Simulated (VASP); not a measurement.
CdSe, 2 atoms in the cell. It takes space group R3m (No. 160, trigonal). Conventional cell: a = 4.272 Å, b = 4.272 Å, c = 10.767 Å, α = 90.00°, β = 90.00°, γ = 120.00°. Cd (site symmetry 3m) has 4 Se at 2.64 to 2.65 Å within 3.5 Å. Se (site symmetry 3m) has 4 Cd at 2.64 to 2.65 Å within 3.5 Å. 

| Property | Result |
| --- | --- |
| Program | VASP 6.6.1 |
| Task | single point |
| Functional | r2SCAN |
| Potentials or basis | VASP PAW PBE potentials, release 64 (Cd, Se) |
| Cutoff | 550 eV |
| k mesh | 6 × 6 × 6 |
| Occupations | gaussian, width 0.01 eV |
| Spin | non-collinear spin, zero start, spin-orbit coupling |
| Starting moments | [[0.0, 0.0, 0.0], [0.0, 0.0, 0.0]] μB |
| Dipole correction | no |
| Further INCAR settings | ALGO = Normal; EDIFF = 1e-06; NBANDS = 30 |

Potentials or basis: VASP PAW PBE potentials, release 64 (Cd, Se).

The run is started by

```console
$ cat potpaw_PBE.64/Cd/POTCAR potpaw_PBE.64/Se/POTCAR > POTCAR
$ cp INCAR.step1 INCAR
$ mpirun -np 1 vasp_ncl > vasp.out
$ cp INCAR.step2 INCAR
$ mpirun -np 1 vasp_ncl > vasp.out
```

Hardware: 1 thread of Oxide Virtual Turin-like Processor, on a shared host.

How long does it take, and how much memory?

Run time: 34 min on 1 thread of Oxide Virtual Turin-like Processor, on a shared host, peak memory 0.51 GiB. Counts: k points 56.
